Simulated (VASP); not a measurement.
Here is a VASP 6.6.1 calculation.

The input INCAR:

```
PREC = Accurate
ENCUT = 520
EDIFF = 1E-6
ISMEAR = -1
SIGMA = 0.01
LREAL = False
LASPH = True
NELM = 120
ALGO = Normal
ISIF = 2
LWAVE = False
LCHARG = False
GGA = PE
NELECT = 174.0
NBANDS = 102
GGA_COMPAT = False
```

The input KPOINTS:

```
regular mesh
0
Gamma
  1 1 1
```

File POSCAR:

```
Hf6GeO16
1.0
    0.0000000000      5.0697034800      5.1017273300
    5.2943205200      0.0000000000      5.1017273300
    5.2943205200      5.0697034800      0.0000000000
Hf Ge O
6 1 16
Direct
    0.2348334400      0.0093212454      0.0077819335
    0.7765876814      0.9804677577      0.4916595107
    0.2351117414      0.0253443225      0.4863600812
    0.7077340600      0.5408249499      0.0074953407
    0.2365228047      0.4907497697      0.4859662785
    0.7532841345      0.9991550125      0.9827378079
    0.2782106806      0.4395989784      0.9844021539
    0.0185453077      0.3184158757      0.0655411823
    0.5427427953      0.9003282262      0.4733783181
    0.3645361461      0.4236575299      0.7101963028
    0.9174154407      0.9652526575      0.1606114747
    0.1701126983      0.3745484933      0.3080511909
    0.5672634487      0.9023115579      0.8193069173
    0.3608365924      0.6682359476      0.1551595052
    0.8635926514      0.0935829937      0.6490571197
    0.1320346203      0.8607760349      0.4113215143
    0.5889980207      0.3596902539      0.9562661241
    0.3954269168      0.0915977072      0.1149084291
    0.9014106847      0.6010001874      0.6710376023
    0.1747383184      0.1710551152      0.7079581712
    0.7357241051      0.6955126115      0.1491599985
    0.1640276184      0.7512731460      0.8631157824
    0.5912672610      0.2962397246      0.3589773177
```

Potentials or basis: VASP PAW PBE potentials, release 64 (Hf_pv, Ge_d, O).

Launch:

```sh
$ cat potpaw_PBE.64/Hf_pv/POTCAR potpaw_PBE.64/Ge_d/POTCAR potpaw_PBE.64/O/POTCAR > POTCAR
$ mpirun -np 1 vasp_gam > vasp.out
```

Task: Estimate the largest force.

Result: 0.172 eV/Å.

Forces on the atoms (eV/Å):
```
Hf  -0.008  0.067 -0.015
Hf  -0.005  0.003 -0.046
Hf   0.008 -0.017  0.006
Hf   0.072 -0.031 -0.024
Hf  -0.046  0.025  0.002
Hf   0.013 -0.001 -0.044
Ge   0.000 -0.009 -0.010
O   -0.056 -0.076 -0.070
O    0.092 -0.054  0.042
O   -0.067 -0.155 -0.033
O    0.021 -0.013  0.041
O    0.048  0.141 -0.034
O   -0.006  0.012 -0.005
O    0.043  0.047  0.033
O   -0.057  0.047 -0.053
O    0.063 -0.037 -0.003
O   -0.005  0.118  0.071
O   -0.078  0.028 -0.061
O    0.041  0.035  0.062
O   -0.022  0.042  0.041
O   -0.069 -0.113  0.049
O    0.042 -0.073  0.065
O   -0.022  0.014 -0.012
```

Caveat: the k points lie up to 1.06 Å⁻¹ apart, too coarse for converged energies, forces and pressures; the cell carries a net charge on a neutralising background, which shifts energy and pressure.

Timing: the PBE single point behind this (23 atoms in its input) took 63 s (wall time) on one MPI rank of Intel Xeon 8481C. The host was shared with other jobs.
